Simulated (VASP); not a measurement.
# Ti (I4/mmm) in VASP: notebook

Runs on Ti. Level: LDA. Tasks: single point.

All numbers are computed with VASP 6.6.1; they aren't measurements. Logs are shortened: lines on timing, memory, paths and dates and some standing lists are left out, and cuts for length are marked.

### 1 The cell of the first run

It takes space group I4/mmm (No. 139, tetragonal). The conventional cell has a = 2.757 Å, b = 2.757 Å, c = 4.550 Å, α = 90.00°, β = 90.00°, γ = 90.00°. Ti (site symmetry 4/mmm) has 12 Ti at 2.76 to 3.00 Å within 3.6 Å.

### 2 Single point, LDA (17.29 Å³/atom)

INCAR reads:

```
SYSTEM = Ti
PREC = Accurate
ENCUT = 520
EDIFF = 1E-7
ISMEAR = 0
SIGMA = 0.15
LREAL = .False.
LASPH = .True.
NELM = 80
ALGO = Fast
ISIF = 2
LWAVE = .False.
LCHARG = .False.
NBANDS = 12
```

KPOINTS reads:

```
Automatic mesh
0
Gamma
  22 22 22
  0 0 0
```

POSCAR reads:

```
Ti
1.0
    0.0000000000      1.9495372347      2.2751099529
    1.9495372347      0.0000000000      2.2751099529
    1.9495372347      1.9495372347      0.0000000000
Ti
1
Direct
    0.0000000000      0.0000000000      0.0000000000
```

Potentials or basis: VASP PAW LDA potentials, release 64 (Ti_sv).

On the command line:

```console
cat potpaw_LDA.64/Ti_sv/POTCAR > POTCAR
mpirun -np 1 vasp_std > vasp.out
```

OUTCAR:

```text
SYSTEM = Ti
   PREC = Accurate
   ENCUT = 520
   EDIFF = 1E-7
   ISMEAR = 0
   LREAL = .False.
   LASPH = .True.
   NELM = 80
   ISIF = 2

 ion  position               nearest neighbor table
   1  0.000  0.000  0.000-

  LATTYP: Found a body centered tetragonal cell.
 ALAT       =     2.7570619977
 C/A-ratio  =     1.6503872273

  Lattice vectors:

 A1 = (  -1.9495372347,   0.0000000000,   2.2751099529)
 A2 = (   1.9495372347,   0.0000000000,   2.2751099529)
 A3 = (   0.0000000000,   1.9495372347,  -2.2751099529)

Analysis of symmetry for initial positions (statically):
=====================================================================
 Subroutine PRICEL returns:
 Original cell was already a primitive cell.

 Routine SETGRP: Setting up the symmetry group for a
 body centered tetragonal supercell.

 Subroutine GETGRP returns: Found 16 space group operations
 (whereof 16 operations were pure point group operations)
 out of a pool of 16 trial point group operations.

The static configuration has the point symmetry D_4h.

Analysis of symmetry for dynamics (positions and initial velocities):
=====================================================================
 Subroutine PRICEL returns:
 Original cell was already a primitive cell.

 Routine SETGRP: Setting up the symmetry group for a
 body centered tetragonal supercell.

 Subroutine GETGRP returns: Found 16 space group operations
 (whereof 16 operations were pure point group operations)
 out of a pool of 16 trial point group operations.

The dynamic configuration has the point symmetry D_4h.

 Subroutine INISYM returns: Found 16 space group operations
 (whereof 16 operations are pure point group operations),
 and found     1 'primitive' translations

----------------------------------------------------------------------------------------

                                     Primitive cell

  volume of cell :      17.2940

  direct lattice vectors                    reciprocal lattice vectors
     0.000000000  1.949537235  2.275109953    -0.256471121  0.256471121  0.219769598
     1.949537235  0.000000000  2.275109953     0.256471121 -0.256471121  0.219769598
     1.949537235  1.949537235  0.000000000     0.256471121  0.256471121 -0.219769598

  length of vectors
     2.996134297  2.996134297  2.757061998     0.424091438  0.424091438  0.424091438

  position of ions in fractional coordinates (direct lattice)
     0.000000000  0.000000000  0.000000000

  ion indices of the primitive-cell ions
   primitive index   ion index
                 1           1

----------------------------------------------------------------------------------------

 KPOINTS: Automatic mesh

Automatic generation of k-mesh.
 Grid dimensions read from file:
 generate k-points for:   22   22   22

 Generating k-lattice:

  Cartesian coordinates                     Fractional coordinates (reciprocal lattice)
    -0.011657778  0.011657778  0.009989527     0.045454545  0.000000000  0.000000000
     0.011657778 -0.011657778  0.009989527     0.000000000  0.045454545  0.000000000
     0.011657778  0.011657778 -0.009989527     0.000000000  0.000000000  0.045454545

  Length of vectors
     0.019276884  0.019276884  0.019276884

  Shift w.r.t. Gamma in fractional coordinates (k-lattice)
     0.000000000  0.000000000  0.000000000

 Subroutine IBZKPT returns following result:
 ===========================================

 Found    834 irreducible k-points:

 Following reciprocal coordinates:
            Coordinates               Weight
  0.000000  0.000000  0.000000      1.000000
  0.045455  0.000000  0.000000      8.000000
  0.090909  0.000000  0.000000      8.000000
  0.136364 -0.000000  0.000000      8.000000
  0.181818  0.000000  0.000000      8.000000
  0.227273  0.000000  0.000000      8.000000
[... 16 lines left out ...]
  0.500000  0.045455  0.000000      8.000000
 -0.454545  0.045455  0.000000      8.000000
 [... further k-points ...]
   k-points           NKPTS =    834   k-points in BZ     NKDIM =    834   number of bands    NBANDS=     12
   number of dos      NEDOS =    301   number of ions     NIONS =      1
   total plane-waves  NPLWV =  13824
   dimension x,y,z NGX =    24 NGY =   24 NGZ =   24
   dimension x,y,z NGXF=    48 NGYF=   48 NGZF=   48
   ions per type =               1
   NGX,Y,Z   is equivalent  to a cutoff of  13.32, 13.32, 14.47 a.u.
   NGXF,Y,Z  is equivalent  to a cutoff of  26.63, 26.63, 28.94 a.u.
 SYSTEM =  Ti
   PREC   = accura    normal or accurate (medium, high low for compatibility)
   ISTART =      0    job   : 0-new  1-cont  2-samecut
   ICHARG =      2    charge: 1-file 2-atom 10-const
   ISPIN  =      1    spin polarized calculation?
   LNONCOLLINEAR =      F non collinear calculations
   LSORBIT =      F    spin-orbit coupling
   LASPH  =      T    aspherical Exc in radial PAW
   ENCUT  =  520.0 eV  38.22 Ry    6.18 a.u.   5.57  5.57  5.13*2*pi/ulx,y,z
   NELM   =     80;   NELMIN=  2; NELMDL= -5     # of ELM steps
   EDIFF  = 0.1E-06   stopping-criterion for ELM
   LREAL  =      F    real-space projection
   EDIFFG = 0.1E-05   stopping-criterion for IOM
   NSW    =      0    number of steps for IOM
   IBRION =     -1    ionic relax: 0-MD 1-quasi-New 2-CG
   NFREE  =      0    steps in history (QN), initial steepest desc. (CG)
   ISIF   =      2    stress and relaxation
   ISYM   =      2    0-nonsym 1-usesym 2-fastsym
   POTIM  = 0.5000    time-step for ionic-motion
   TEBEG  =    0.0;   TEEND  =   0.0 temperature during run
   PSTRESS=    0.0 pullay stress
   NELECT =      12.0000    total number of electrons
   NUPDOWN=      -1.0000    fix difference up-down
   EMIN   =  10.00;   EMAX   =-10.00  energy-range for DOS
   EFERMI =   0.00;   METHOD = LEGACY
   ISMEAR =     0;   SIGMA  =   0.15  broadening in eV -4-tet -1-fermi 0-gaus
   EFERMI_NEDOS =   21; number of points for ismear=-14 and -15
   IALGO  =     68    algorithm
   IMIX   =      4    mixing-type and parameters
     AMIX     =   0.40;   BMIX     =  1.00
     AMIX_MAG =   1.60;   BMIX_MAG =  1.00
  volume/ion in A,a.u.               =      17.29       116.71
  Fermi-wavevector in a.u.,A,eV,Ry     =   1.449339  2.738854 28.580189  2.100585
  Thomas-Fermi vector in A             =   2.567077
   LORBIT       =      0    0 simple, 1 ext, 2 COOP (PROOUT), +10 PAW based schemes
   GGA     = CA    functional components
   LHFCALC =     F    Hartree Fock is set to
   AEXX    =    0.0000 exact exchange contribution
   IVDW    =     0    specifies the selected vdW correction
   LEPSILON=     F    determine dielectric tensor
   LRPA    =     F    only Hartree local field effects (RPA)
 non-spin polarized calculation
 RMM-DIIS sequential band-by-band and
 Gauss-broadening in eV      SIGMA  =   0.15
  energy-cutoff  :      520.00
  volume of cell :       17.29
 maximum number of plane-waves:       485
   NGX = 11   NGY = 11   NGZ = 11

 number of electron      12.0000002 magnetization

 Free energy of the ion-electron system (eV)
  ---------------------------------------------------
  ext. energy  EPLUGINS =         0.00000000
  ---------------------------------------------------
  free energy    TOTEN  =        -8.45034156 eV

  energy without entropy =       -8.42623519  energy(sigma->0) =       -8.43828838

 E-fermi :   7.9561     XC(G=0): -11.8019

 val. band max:        7.9552201010   @ k =  -0.4091   0.3636   0.0000
 cond. band min:       7.9586302637   @ k =  -0.1818  -0.0000   0.1818
 fundamental gap:      0.0034101627
 Fermi energy:         7.9561028137

 k-point     1 :       0.0000    0.0000    0.0000
  band No.  band energies     occupation
      1     -47.9921      2.00000
      2     -24.2409      2.00000
      3     -24.1868      2.00000
      4     -24.1868      2.00000
      5       2.0123      2.00000
      6       8.0602      0.32654
      7       9.4083      0.00000
      8       9.4083      0.00000
      9       9.5873      0.00000
     10      11.1525      0.00000
     11      23.7661      0.00000
     12      25.6142      0.00000

 k-point     2 :       0.0455    0.0000    0.0000
  band No.  band energies     occupation
      1     -47.9893      2.00000
      2     -24.2460      2.00000
      3     -24.2002      2.00000
      4     -24.1871      2.00000
      5       2.0806      2.00000
      6       8.0778      0.25128
      7       9.3663      0.00000
      8       9.4320      0.00000
      9       9.5898      0.00000
     10      11.1247      0.00000
     11      23.8117      0.00000
     12      25.5738      0.00000

 k-point     3 :       0.0909    0.0000    0.0000
  band No.  band energies     occupation
      1     -47.9811      2.00000
      2     -24.2699      2.00000
      3     -24.2304      2.00000
      4     -24.1883      2.00000
      5       2.2821      2.00000
      6       8.1217      0.11837
      7       9.2331      0.00000
      8       9.4992      0.00000
      9       9.6228      0.00000
     10      11.0472      0.00000
     11      23.8979      0.00000
     12      25.3354      0.00000

 k-point     4 :       0.1364   -0.0000    0.0000
  band No.  band energies     occupation
      1     -47.9683      2.00000
      2     -24.3325      2.00000
      3     -24.2526      2.00000
      4     -24.1900      2.00000
      5       2.6071      2.00000
      6       8.1672      0.04654
      7       9.0293      0.00000
      8       9.5980      0.00000
      9       9.7166      0.00000
     10      10.9383      0.00000
     11      23.7816      0.00000
     12      24.7998      0.00000

 k-point     5 :       0.1818    0.0000    0.0000
  band No.  band energies     occupation
      1     -47.9517      2.00000
      2     -24.4215      2.00000
      3     -24.2717      2.00000
      4     -24.1922      2.00000
      5       3.0377      2.00000
      6       8.1825      0.03277
      7       8.8007      0.00000
      8       9.7028      0.00000
      9       9.8921      0.00000
     10      10.8314      0.00000
     11      22.9841      0.00000
     12      24.4485      0.00000
[... 228 lines left out ...]
      1     -47.8701      2.00000
      2     -24.8415      2.00000
      3     -24.3641      2.00000
      4     -24.2101      2.00000
      5       5.2155      2.00000
      6       8.0715      0.27675
      7       8.4022      0.00003
      8       9.5675      0.00000
      9      11.2786      0.00000
     10      11.3613      0.00000
     11      17.6390      0.00000
     12      22.3094      0.00000

 k-point    22 :       0.4545    0.0455    0.0000
  band No.  band energies     occupation
      1     -47.8591      2.00000
      2     -24.8994      2.00000
      3     -24.3742      2.00000
      4     -24.2094      2.00000
      5       5.4051      2.00000
      6       8.0741      0.26589
      7       8.6314      0.00000
      8       9.4831      0.00000
      9      11.3617      0.00000
     10      11.6501      0.00000
     11      16.8308      0.00000
     12      21.9783      0.00000

 k-point    23 :       0.5000    0.0455    0.0000
  band No.  band energies     occupation
      1     -47.8531      2.00000
      2     -24.9317      2.00000
      3     -24.3788      2.00000
      4     -24.2077      2.00000
      5       5.4853      2.00000
      6       8.0941      0.19310
      7       8.7750      0.00000
      8       9.4326      0.00000
      9      11.3847      0.00000
     10      11.8449      0.00000
     11      16.3874      0.00000
     12      21.8015      0.00000

 k-point    24 :      -0.4545    0.0455    0.0000
  band No.  band energies     occupation
      1     -47.8527      2.00000
      2     -24.9360      2.00000
      3     -24.3774      2.00000
      4     -24.2052      2.00000
      5       5.4896      2.00000
      6       8.1307      0.09977
      7       8.7125      0.00000
      8       9.4236      0.00000
      9      11.3390      0.00000
     10      11.9063      0.00000
     11      16.4097      0.00000
     12      21.7974      0.00000

 [... further k-points ...]

------------------------ aborting loop because EDIFF is reached ----------------------------------------

  FORCE on cell =-STRESS in cart. coord.  units (eV):
  Direction    XX          YY          ZZ          XY          YZ          ZX
  --------------------------------------------------------------------------------------
  -------------------------------------------------------------------------------------
  Total       -0.7816663     -0.7816663     -1.2149043      0.0000000      0.0000000     -0.0000000
  in kB      -72.4163290    -72.4163290   -112.5530346      0.0000000      0.0000000     -0.0000000
  external PRESSURE =     -85.7952308 kB  Pullay stress =       0.0000000 kB

 VOLUME and BASIS-vectors are now :
 -----------------------------------------------------------------------------
  energy-cutoff  :      520.00
  volume of cell :       17.29
      direct lattice vectors                 reciprocal lattice vectors
     0.000000000  1.949537235  2.275109953    -0.256471121  0.256471121  0.219769598
     1.949537235  0.000000000  2.275109953     0.256471121 -0.256471121  0.219769598
     1.949537235  1.949537235  0.000000000     0.256471121  0.256471121 -0.219769598

 POSITION                                       TOTAL-FORCE (eV/Angst)
 -----------------------------------------------------------------------------------
      0.00000      0.00000      0.00000         0.000000     -0.000000      0.000000
 -----------------------------------------------------------------------------------
    total drift:                               -0.000000      0.000000      0.000000

  FREE ENERGIE OF THE ION-ELECTRON SYSTEM (eV)
  ---------------------------------------------------
  free  energy   TOTEN  =        -8.4503415619 eV

  energy  without entropy=       -8.4262351897  energy(sigma->0) =       -8.43828838
```

Run time: 2.6 min. Hardware: 1 thread of Intel Xeon Platinum 8559C (Emerald Rapids), shared host; peak memory 0.27 GiB.

What came out:

| Property | Result |
| --- | --- |
| Free energy | -8.4503 eV |
| Pressure | -8.6 GPa |
| Band gap on the k mesh | zero (bands 6 and 7 overlap by 1.26 eV) |

Caveat: the cell stands under tension.

### 3 Single point, LDA (17.29 Å³/atom)

INCAR reads:

```
SYSTEM = Ti
ALGO = Fast
EDIFF = 1E-7
ENCUT = 520
GGA = CA
ISIF = 2
ISMEAR = 0
LASPH = .True.
LCHARG = .False.
LREAL = .False.
LWAVE = .False.
NBANDS = 12
NELM = 60
PREC = Accurate
SIGMA = 0.15
```

KPOINTS reads:

```
k-points
0
Gamma
  22 22 22
  0 0 0
```

POSCAR reads:

```
Ti
1.0
    0.0000000000      2.1060324816      1.9495542682
    2.1060324816      0.0000000000      1.9495542682
    2.1060324816      2.1060324816      0.0000000000
Ti
1
Direct
    0.0000000000      0.0000000000      0.0000000000
```

Potentials or basis: VASP PAW LDA potentials, release 64 (Ti_sv).

On the command line:

```console
cat potpaw_LDA.64/Ti_sv/POTCAR > POTCAR
mpirun -np 1 vasp_std > vasp.out
```

Run time: 2.4 min. Hardware: 1 thread of Intel Xeon Platinum 8559C (Emerald Rapids), shared host; peak memory 0.27 GiB.

Results (log left out):

```yaml
Free_energy: -8.4670 eV
Pressure: -8.3 GPa
Band_gap_on_the_k_mesh: zero (bands 6 and 7 overlap by 1.43 eV)
```

Stress tensor (GPa, compression positive):
```
-9.02  0.00  0.00
 0.00 -9.02  0.00
 0.00  0.00 -6.75
```

Levels at points of the mesh, in eV from the Fermi level:
| k point | band 3 | band 4 | band 5 | band 6 | band 7 | band 8 | band 9 | band 10 |
| --- | --- | --- | --- | --- | --- | --- | --- | --- |
| (0.00, 0.00, 0.00) | -32.22 | -32.21 | -6.01 | 0.70 | 0.70 | 1.27 | 2.11 | 2.77 |
| (0.50, 0.00, 0.00) | -32.35 | -32.27 | -2.58 | 0.40 | 0.78 | 1.10 | 3.42 | 3.73 |
| (0.50, 0.50, 0.00) | -32.53 | -32.53 | -2.54 | -1.84 | 3.54 | 3.89 | 3.89 | 3.95 |
| (0.50, 0.00, 0.50) | -32.48 | -32.39 | -2.60 | -1.62 | 2.49 | 3.52 | 3.64 | 4.06 |

Caveat: the cell stands under tension.

### 4 Single point, LDA (17.29 Å³/atom)

INCAR reads:

```
  PREC = Accurate
  ENCUT = 520
  EDIFF = 1E-7
  ISMEAR = 0
  SIGMA = 0.15
  LREAL = F
  LASPH = T
  NELM = 100
  ALGO = Fast
  ISIF = 2
  LWAVE = F
  LCHARG = T
  GGA = CA
  LELF = T
  LVHAR = T
  NBANDS = 12
```

KPOINTS reads:

```
Automatic mesh
0
Gamma
  22 22 22
```

POSCAR reads:

```
Ti
1.0
    0.0000000000      2.2173159675      1.7587750254
    2.2173159675      0.0000000000      1.7587750254
    2.2173159675      2.2173159675      0.0000000000
Ti
1
Direct
    0.0000000000      0.0000000000      0.0000000000
```

On the command line:

```console
cat potpaw_LDA.64/Ti_sv/POTCAR > POTCAR
mpirun -np 1 vasp_std > vasp.out
```

Wall time 2.5 min (1 thread of Intel Xeon Platinum 8559C (Emerald Rapids), shared host); peak memory 0.27 GiB.

It converged, with:

- Free energy: -8.4377 eV
- Pressure: -8.7 GPa
- Band gap on the k mesh: zero (bands 6 and 7 overlap by 1.55 eV)

Stress tensor (GPa, compression positive):
```
-9.36  0.00  0.00
 0.00 -9.36  0.00
 0.00  0.00 -7.47
```

Levels at points of the mesh, in eV from the Fermi level:
```tsv
k point	band 4	band 5	band 6	band 7	band 8	band 9
(0.00, 0.00, 0.00)	-32.09	-5.92	0.73	0.73	1.46	2.17
(0.50, 0.00, 0.00)	-32.10	-2.49	-0.11	1.01	2.07	3.18
(0.50, 0.50, 0.00)	-32.52	-2.31	-1.99	3.74	3.95	3.95
(0.50, 0.00, 0.50)	-32.16	-2.51	-1.05	1.76	3.22	3.32
```

Caveat: the cell stands under tension.

### 5 Single point, LDA (17.93 Å³/atom)

This run uses another cell than the first one, of 17.93 Å³/atom.

INCAR reads:

```
ALGO = Fast
EDIFF = 1E-7
ENCUT = 520
ISIF = 2
ISMEAR = 0
LASPH = True
LCHARG = False
LREAL = False
LWAVE = False
NBANDS = 12
NELM = 80
PREC = Accurate
SIGMA = 0.15
```

KPOINTS reads:

```
k-points
0
Gamma
  22 22 22
```

POSCAR reads:

```
Ti
1.0
    0.0000000000      2.1872865159      1.8742858155
    2.1872865159      0.0000000000      1.8742858155
    2.1872865159      2.1872865159      0.0000000000
Ti
1
Direct
    0.0000000000      0.0000000000      0.0000000000
```

On the command line:

```console
cat potpaw_LDA.64/Ti_sv/POTCAR > POTCAR
mpirun -np 1 vasp_std > vasp.out
```

It took 2.3 min on 1 thread of Intel Xeon Platinum 8559C (Emerald Rapids), shared host; peak memory 0.27 GiB.

It converged, with:

| Property | Result |
| --- | --- |
| Free energy | -8.4120 eV |
| Pressure | -11.5 GPa |
| Band gap on the k mesh | zero (bands 6 and 7 overlap by 1.50 eV) |

Stress tensor (GPa, compression positive):
```
-12.47   0.00   0.00
  0.00 -12.47   0.00
  0.00   0.00  -9.48
```

Levels at points of the mesh, in eV from the Fermi level:
| k point | band 3 | band 4 | band 5 | band 6 | band 7 | band 8 | band 9 | band 10 |
| --- | --- | --- | --- | --- | --- | --- | --- | --- |
| (0.00, 0.00, 0.00) | -32.28 | -32.27 | -5.89 | 0.64 | 0.64 | 1.65 | 1.70 | 2.83 |
| (0.50, 0.00, 0.00) | -32.43 | -32.29 | -2.46 | 0.13 | 0.78 | 1.50 | 3.14 | 3.75 |
| (0.50, 0.50, 0.00) | -32.61 | -32.61 | -2.31 | -1.82 | 3.45 | 3.74 | 3.74 | 4.87 |
| (0.50, 0.00, 0.50) | -32.51 | -32.38 | -2.45 | -1.31 | 1.98 | 3.26 | 3.31 | 4.01 |

Caveat: the cell stands under tension.

### 6 The runs side by side

```csv
cell,gap on the mesh (eV),pressure (GPa)
"a = 2.996, b = 2.996, c = 2.757 Å, angles 62.6, 62.6, 54.8°, 1 atom",none,-8.6
"a = 2.870, b = 2.870, c = 2.978 Å, angles 58.7, 58.7, 62.5°, 1 atom",none,-8.3
"a = 2.830, b = 2.830, c = 3.136 Å, angles 56.4, 56.4, 67.3°, 1 atom",none,-8.7
"a = 2.880, b = 2.880, c = 3.093 Å, angles 57.5, 57.5, 65.0°, 1 atom",none,-11.5
```

Alike in all rows: task single point; level LDA; potentials or basis VASP PAW LDA potentials, release 64 (Ti_sv); no spin polarisation; k mesh 22 × 22 × 22; cutoff (eV) 520; smearing gaussian 0.15 eV.

Caveats: the cell stands under tension.

Total energies depend on the potentials used, so only differences within one code and one set of settings carry meaning.
